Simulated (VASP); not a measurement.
Input of a VASP 6.6.1 run:

The input INCAR:

```
SYSTEM = Ga2AsP
PREC     = Accurate       ! precision mode
ENCUT    = 520            ! plane-wave cutoff, eV
EDIFF    = 1E-6           ! SCF threshold, eV
ISMEAR   = -1             ! smearing method
SIGMA    = 0.02           ! smearing width, eV
LREAL    = .FALSE.        ! projectors in reciprocal space
LASPH    = .TRUE.         ! aspherical terms in the spheres
NELM     = 100            ! most SCF steps
ALGO     = Normal         ! electronic algorithm
ISIF     = 2              ! what is computed and relaxed
LWAVE    = .FALSE.        ! write WAVECAR
LCHARG   = .FALSE.        ! write CHGCAR
GGA      = PE             ! functional
NBANDS   = 26             ! bands
```

Contents of KPOINTS:

```
regular mesh
0
G
  6 6 6
  0 0 0
```

Contents of POSCAR:

```
Ga2AsP
1.0
    3.9313280010      0.0000000000      0.0000000000
    0.0000000000      3.9313280010      0.0000000000
    0.0000000000      0.0000000000      5.2299862861
P Ga As
1 2 1
Direct
    0.0000000000      0.0000000000      0.0000000000
    0.0000000000      0.5000000000      0.7591120011
    0.5000000000      0.0000000000      0.2408879989
    0.5000000000      0.5000000000      0.5000000000
```

Potentials or basis: VASP PAW PBE potentials, release 64 (P, Ga_d, As).

Launch:

```console
$ cat potpaw_PBE.64/P/POTCAR potpaw_PBE.64/Ga_d/POTCAR potpaw_PBE.64/As/POTCAR > POTCAR
$ mpirun -np 1 vasp_std > vasp.out
```

Question: What does it give for the largest force?

Answer: 0.078 eV/Å.

Question: Predict the pressure.

Answer: 8.1 GPa.

Question: Predict the band gap on the k mesh.

Answer: 0.81 eV (least direct gap 0.93 eV).

Forces on the atoms (eV/Å):
```
P    0.000  0.000  0.000
Ga   0.000  0.000  0.078
Ga   0.000  0.000 -0.078
As   0.000  0.000  0.000
```

Caveat: the cell differs from its parent crystal (uniaxial z strain -5.8%); the cell stands under pressure. A k mesh can miss the band edges.

Timing: the PBE single point behind this (4 atoms in its input) took 36 s of wall time on one MPI rank of AMD EPYC 9R45 (Zen 5). The host was shared, so the time is rough.
